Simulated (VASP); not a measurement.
Here is a VASP 6.6.1 calculation.

Contents of INCAR:

```
SYSTEM = Co
ALGO = Normal
EDIFF = 1E-6
ENCUT = 520
GGA = PE
ISIF = 2
ISMEAR = 0
ISPIN = 2
LASPH = .True.
LCHARG = .False.
LMAXMIX = 4
LORBIT = 11
LREAL = .False.
LWAVE = .False.
MAGMOM = 1.85 1.85
NBANDS = 20
NELM = 150
PREC = Accurate
SIGMA = 0.1
```

The input KPOINTS:

```
k-points
0
Gamma
  14 14 14
  0 0 0
```

Contents of POSCAR:

```
Co
1.0
    0.0000000000      2.5398606774      2.5398606774
    2.5398606774      0.0000000000      2.5398606774
    2.5398606774      2.5398606774      0.0000000000
Co
2
Direct
    0.0000000000      0.0000000000      0.0000000000
    0.2500000000      0.2500000000      0.2500000000
```

Potentials or basis: VASP PAW PBE potentials, release 64 (Co).

Command:

```bash
$ cat potpaw_PBE.64/Co/POTCAR > POTCAR
$ mpirun -np 1 vasp_std > vasp.out
```

(1) Predict the site moments.

(2) Estimate the pressure.

(3) Estimate the net moment.

Results:

(1) Co +1.72 μB.

(2) -0.6 GPa.

(3) 3.45 μB per cell.

Run time: the PBE single point behind this (2 atoms in its input) took 2.6 min of wall time on one MPI rank of virtual AMD Turin. The host was shared with other jobs, which can slow a run.
